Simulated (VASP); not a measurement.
# SiC in VASP: single point with PBE

Aim: the single point of SiC with PBE.

Program: VASP 6.6.1. These are calculated values, not measurements. Logs are shortened: lines on timing, memory, paths and dates and some standing lists are left out, and cuts for length are marked.

### 1 The cell of the first run

The cell holds a slab with vacuum, 8 atoms: a = 3.097 Å, b = 4.380 Å, c = 23.016 Å, α = 90.00°, β = 90.00°, γ = 90.00°.

### 2 Single point, PBE

File INCAR:

```
SYSTEM = SiC
PREC = Accurate ; ENCUT = 520
EDIFF = 1E-6 ; ISMEAR = 0
SIGMA = 0.05 ; LREAL = .FALSE.
LASPH = .TRUE. ; NELM = 120
ALGO = Normal ; ISIF = 2
LWAVE = .FALSE. ; LCHARG = .TRUE.
LDIPOL = .TRUE. ; IDIPOL = 3
DIPOL = 0.5 0.5 0.374 ; GGA = PE
LELF = .TRUE. ; LVHAR = .TRUE.
LVACPOTAV = .TRUE. ; NBANDS = 26
GGA_COMPAT = .FALSE. ; NELMDL = -8
```

File KPOINTS:

```
Automatic mesh
0
G
  12 8 1
  0 0 0
```

File POSCAR:

```
SiC
1.0
    3.0969278793      0.0000000000      0.0000000000
    0.0000000000      4.3797173603      0.0000000000
    0.0000000000      0.0000000000     23.0156817551
Si C
4 4
Direct
    0.0000000000      0.1557267941      0.2826111119
    0.5000000000      0.6056491426      0.3353645431
    0.0000000000      0.1068761952      0.4079568750
    0.5000000000      0.5944471700      0.4718752071
    0.5000000000      0.3488554952      0.2710352660
    1.0000000000      0.8501811903      0.3388605649
    0.5000000000      0.3562666602      0.4042912154
    0.0000000000      0.8697883083      0.4771715251
```

Potentials or basis: VASP PAW PBE potentials, release 64 (Si, C).

Run with:

```sh
> cat potpaw_PBE.64/Si/POTCAR potpaw_PBE.64/C/POTCAR > POTCAR
> mpirun -np 1 vasp_std > vasp.out
```

OUTCAR:

```text
SYSTEM = SiC
   PREC = Accurate
   ENCUT = 520
   EDIFF = 1E-6
   ISMEAR = 0
   LREAL = .FALSE.
   LASPH = .TRUE.
   NELM = 120
   ISIF = 2
   GGA = PE
   NELMDL = -8

 ion  position               nearest neighbor table
   1  0.000  0.156  0.283-   5 1.78   5 1.78   6 1.86   2 2.78   2 2.78   3 2.89   2 3.11   2 3.11

   2  0.500  0.606  0.335-   5 1.86   6 1.88   6 1.88   7 1.93   1 2.78   1 2.78   1 3.11   1 3.11
                             4 3.14
   3  0.000  0.107  0.408-   7 1.90   7 1.90   8 1.90   6 1.95   1 2.89   4 3.02   4 3.02   4 3.10
                             4 3.10
   4  0.500  0.594  0.472-   7 1.87   8 1.97   8 1.97   3 3.02   3 3.02   3 3.10   3 3.10   2 3.14

   5  0.500  0.349  0.271-   1 1.78   1 1.78   2 1.86
   6  0.000  0.850  0.339-   1 1.86   2 1.88   2 1.88   3 1.95
   7  0.500  0.356  0.404-   4 1.87   3 1.90   3 1.90   2 1.93
   8  0.000  0.870  0.477-   3 1.90   4 1.97   4 1.97

  LATTYP: Found a simple orthorhombic cell.
 ALAT       =     3.0969278793
 B/A-ratio  =     1.4142135468
 C/A-ratio  =     7.4317784114

  Lattice vectors:

 A1 = (   3.0969278793,   0.0000000000,   0.0000000000)
 A2 = (   0.0000000000,   4.3797173603,   0.0000000000)
 A3 = (   0.0000000000,   0.0000000000,  23.0156817551)

Analysis of symmetry for initial positions (statically):
=====================================================================
 Subroutine PRICEL returns:
 Original cell was already a primitive cell.

 Routine SETGRP: Setting up the symmetry group for a
 simple orthorhombic supercell.

 Subroutine GETGRP returns: Found  2 space group operations
 (whereof  2 operations were pure point group operations)
 out of a pool of  8 trial point group operations.

The static configuration has the point symmetry C_1h.

Analysis of symmetry for dynamics (positions and initial velocities):
=====================================================================
 Subroutine PRICEL returns:
 Original cell was already a primitive cell.

 Routine SETGRP: Setting up the symmetry group for a
 simple orthorhombic supercell.

 Subroutine GETGRP returns: Found  2 space group operations
 (whereof  2 operations were pure point group operations)
 out of a pool of  8 trial point group operations.

The dynamic configuration has the point symmetry C_1h.

 Subroutine INISYM returns: Found  2 space group operations
 (whereof  2 operations are pure point group operations),
 and found     1 'primitive' translations

----------------------------------------------------------------------------------------

                                     Primitive cell

  volume of cell :     312.1771

  direct lattice vectors                    reciprocal lattice vectors
     3.096927879  0.000000000  0.000000000     0.322900642  0.000000000  0.000000000
     0.000000000  4.379717360  0.000000000     0.000000000  0.228325236  0.000000000
     0.000000000  0.000000000 23.015681755     0.000000000  0.000000000  0.043448637

  length of vectors
     3.096927879  4.379717360 23.015681755     0.322900642  0.228325236  0.043448637

  position of ions in fractional coordinates (direct lattice)
     0.000000000  0.155726794  0.282611112
     0.500000000  0.605649143  0.335364543
     0.000000000  0.106876195  0.407956875
     0.500000000  0.594447170  0.471875207
     0.500000000  0.348855495  0.271035266
     0.000000000  0.850181190  0.338860565
     0.500000000  0.356266660  0.404291215
     0.000000000  0.869788308  0.477171525

  ion indices of the primitive-cell ions
   primitive index   ion index
                 1           1
                 2           2
                 3           3
                 4           4
                 5           5
                 6           6
                 7           7
                 8           8

----------------------------------------------------------------------------------------

 KPOINTS: Automatic mesh

Automatic generation of k-mesh.
 Grid dimensions read from file:
 generate k-points for:   12    8    1

 Generating k-lattice:

  Cartesian coordinates                     Fractional coordinates (reciprocal lattice)
     0.026908387  0.000000000  0.000000000     0.083333333  0.000000000  0.000000000
     0.000000000  0.028540655  0.000000000     0.000000000  0.125000000  0.000000000
     0.000000000  0.000000000  0.043448637     0.000000000  0.000000000  1.000000000

  Length of vectors
     0.026908387  0.028540655  0.043448637

  Shift w.r.t. Gamma in fractional coordinates (k-lattice)
     0.000000000  0.000000000  0.000000000

 Subroutine IBZKPT returns following result:
 ===========================================

 Found     35 irreducible k-points:

 Following reciprocal coordinates:
            Coordinates               Weight
  0.000000  0.000000  0.000000      1.000000
  0.083333  0.000000  0.000000      2.000000
  0.166667  0.000000  0.000000      2.000000
  0.250000  0.000000  0.000000      2.000000
  0.333333  0.000000  0.000000      2.000000
  0.416667  0.000000  0.000000      2.000000
[... 16 lines left out ...]
  0.083333  0.375000  0.000000      4.000000
  0.166667  0.375000  0.000000      4.000000
 [... further k-points ...]
   k-points           NKPTS =     35   k-points in BZ     NKDIM =     35   number of bands    NBANDS=     26
   number of dos      NEDOS =    301   number of ions     NIONS =      8
   total plane-waves  NPLWV = 155520
   dimension x,y,z NGX =    24 NGY =   36 NGZ =  180
   dimension x,y,z NGXF=    48 NGYF=   72 NGZF=  360
   ions per type =               4   4
   NGX,Y,Z   is equivalent  to a cutoff of  12.88, 13.66, 13.00 a.u.
   NGXF,Y,Z  is equivalent  to a cutoff of  25.77, 27.33, 26.00 a.u.
 SYSTEM =  SiC
   PREC   = accura    normal or accurate (medium, high low for compatibility)
   ISTART =      0    job   : 0-new  1-cont  2-samecut
   ICHARG =      2    charge: 1-file 2-atom 10-const
   ISPIN  =      1    spin polarized calculation?
   LNONCOLLINEAR =      F non collinear calculations
   LSORBIT =      F    spin-orbit coupling
   LASPH  =      T    aspherical Exc in radial PAW
   ENCUT  =  520.0 eV  38.22 Ry    6.18 a.u.   5.76  8.14 42.79*2*pi/ulx,y,z
   NELM   =    120;   NELMIN=  2; NELMDL= -8     # of ELM steps
   EDIFF  = 0.1E-05   stopping-criterion for ELM
   LREAL  =      F    real-space projection
[... 7 lines left out ...]
   TEBEG  =    0.0;   TEEND  =   0.0 temperature during run
   PSTRESS=    0.0 pullay stress
   NELECT =      32.0000    total number of electrons
   NUPDOWN=      -1.0000    fix difference up-down
   EMIN   =  10.00;   EMAX   =-10.00  energy-range for DOS
   EFERMI =   0.00;   METHOD = LEGACY
   ISMEAR =     0;   SIGMA  =   0.05  broadening in eV -4-tet -1-fermi 0-gaus
   EFERMI_NEDOS =   21; number of points for ismear=-14 and -15
   IALGO  =     38    algorithm
   IMIX   =      4    mixing-type and parameters
     AMIX     =   0.40;   BMIX     =  1.00
     AMIX_MAG =   1.60;   BMIX_MAG =  1.00
  volume/ion in A,a.u.               =      39.02       263.33
  Fermi-wavevector in a.u.,A,eV,Ry     =   0.766169  1.447849  7.986820  0.587015
  Thomas-Fermi vector in A             =   1.866449
   LORBIT       =      0    0 simple, 1 ext, 2 COOP (PROOUT), +10 PAW based schemes
   GGA     = PE    functional components
   LHFCALC =     F    Hartree Fock is set to
   AEXX    =    0.0000 exact exchange contribution
   IVDW    =     0    specifies the selected vdW correction
   LEPSILON=     F    determine dielectric tensor
   LRPA    =     F    only Hartree local field effects (RPA)
 non-spin polarized calculation
 Gauss-broadening in eV      SIGMA  =   0.05
  energy-cutoff  :      520.00
  volume of cell :      312.18
 maximum number of plane-waves:      8454
 NGX is ok and might be reduce to    24
   NGX = 11   NGY = 17   NGZ = 85

 dipolmoment           0.000000      0.000000     -0.016384 electrons x Angstroem

 number of electron      31.9999998 magnetization

 dipolmoment           0.000000      0.000000      0.009523 electrons x Angstroem

 Free energy of the ion-electron system (eV)
  ---------------------------------------------------
  ext. energy  EPLUGINS =         0.00000000
  ---------------------------------------------------
  free energy    TOTEN  =       -54.48420866 eV

  energy without entropy =      -54.48420866  energy(sigma->0) =      -54.48420866

 E-fermi :  -1.5283     XC(G=0):  -3.8400

 val. band max:       -1.7162109306   @ k =   0.3333   0.5000   0.0000
 cond. band min:      -1.3403906638   @ k =   0.4167   0.0000   0.0000
 fundamental gap:      0.3758202668
 Fermi energy:        -1.5282559396

 k-point     1 :       0.0000    0.0000    0.0000
  band No.  band energies     occupation
      1     -17.0324      2.00000
      2     -15.1936      2.00000
      3     -12.9848      2.00000
      4     -12.2605      2.00000
      5      -9.5778      2.00000
      6      -8.2785      2.00000
[... 18 lines left out ...]
     25       4.6279      0.00000
     26       4.9062      0.00000

 k-point     2 :       0.0833    0.0000    0.0000
  band No.  band energies     occupation
      1     -16.9435      2.00000
      2     -15.1084      2.00000
      3     -12.9199      2.00000
      4     -12.2168      2.00000
      5      -9.5175      2.00000
      6      -8.2579      2.00000
[... 18 lines left out ...]
     25       4.4370      0.00000
     26       4.5723      0.00000

 k-point     3 :       0.1667    0.0000    0.0000
  band No.  band energies     occupation
      1     -16.6786      2.00000
      2     -14.8554      2.00000
      3     -12.7428      2.00000
      4     -12.1061      2.00000
      5      -9.3623      2.00000
      6      -8.2530      2.00000
[... 572 lines left out ...]
 k-point    23 :       0.0833    0.3750    0.0000
  band No.  band energies     occupation
      1     -16.0991      2.00000
      2     -14.6255      2.00000
      3     -14.4730      2.00000
      4     -13.1901      2.00000
      5      -9.3490      2.00000
      6      -8.5411      2.00000
[... 18 lines left out ...]
     25       4.9842      0.00000
     26       5.2416      0.00000

 k-point    24 :       0.1667    0.3750    0.0000
  band No.  band energies     occupation
      1     -15.8461      2.00000
      2     -14.4079      2.00000
      3     -14.2338      2.00000
      4     -12.9638      2.00000
      5      -9.1474      2.00000
      6      -8.4024      2.00000
[... 18 lines left out ...]
     25       5.1394      0.00000
     26       5.3785      0.00000

 [... further k-points ...]
[... 5 lines left out ...]
  --------------------------------------------------------------------------------------
  -------------------------------------------------------------------------------------
  Total       -1.3136815     -4.5686456     -1.8890809      0.0000000      1.3030929      0.0000000
  in kB       -6.7421693    -23.4475263     -9.6952746      0.0000000      6.6878255      0.0000000
  external PRESSURE =     -13.2949900 kB  Pullay stress =       0.0000000 kB

 VOLUME and BASIS-vectors are now :
 -----------------------------------------------------------------------------
  energy-cutoff  :      520.00
  volume of cell :      312.18
      direct lattice vectors                 reciprocal lattice vectors
     3.096927879  0.000000000  0.000000000     0.322900642  0.000000000  0.000000000
     0.000000000  4.379717360  0.000000000     0.000000000  0.228325236  0.000000000
     0.000000000  0.000000000 23.015681755     0.000000000  0.000000000  0.043448637

 POSITION                                       TOTAL-FORCE (eV/Angst)
 -----------------------------------------------------------------------------------
      0.00000      0.68204      6.50449         0.000000     -0.304464      0.186774
      1.54846      2.65257      7.71864         0.000000      0.478763     -0.032657
      0.00000      0.46809      9.38941         0.000000     -0.718071      0.599945
      1.54846      2.60351     10.86053         0.000000      3.921414     -0.959625
      1.54846      1.52789      6.23806         0.000000      0.129463      0.088593
      0.00000      3.72355      7.79911         0.000000     -0.024201     -0.439697
      1.54846      1.56035      9.30504         0.000000     -0.818596      0.759679
      0.00000      3.80943     10.98243         0.000000     -2.664308     -0.203012
 -----------------------------------------------------------------------------------
    total drift:                                0.000000     -0.000100     -0.000035

  FREE ENERGIE OF THE ION-ELECTRON SYSTEM (eV)
  ---------------------------------------------------
  free  energy   TOTEN  =       -54.4842086576 eV

  energy  without entropy=      -54.4842086567  energy(sigma->0) =      -54.48420866

 vacuum level on the upper side and lower side of the slab         3.797         3.669
```

It took 9.1 min on 1 thread of Oxide Virtual Turin-like, shared host; peak memory 0.49 GiB.

What came out:

```
Free energy            : -54.4842 eV
Largest force          : 4.037 eV/Å
Band gap on the k mesh : 0.38 eV (least direct gap 0.58 eV)
```

Forces in eV/Å, atoms in the order of the input:
```
Si   0.000 -0.304  0.187
Si   0.000  0.479 -0.033
Si   0.000 -0.718  0.600
Si   0.000  3.921 -0.960
C    0.000  0.129  0.089
C    0.000 -0.024 -0.440
C    0.000 -0.819  0.760
C    0.000 -2.664 -0.203
```

Levels at points of the mesh, in eV from the valence-band top:
```
           k point  band 13  band 14  band 15  band 16  band 17  band 18  band 19  band 20
(0.00, 0.00, 0.00)    -1.28    -1.09    -0.22    -0.05     1.13     1.91     3.07     4.05
(0.50, 0.00, 0.00)    -2.87    -2.69    -0.67    -0.34     0.57     0.67     2.65     3.09
(0.00, 0.50, 0.00)    -1.98    -0.61    -0.48    -0.37     1.06     2.31     3.99     4.78
(0.50, 0.50, 0.00)    -2.21    -2.06    -0.53    -0.18     0.89     1.69     4.88     5.54
```

Caveat: semilocal functionals underestimate gaps, and a narrow one can read as zero.
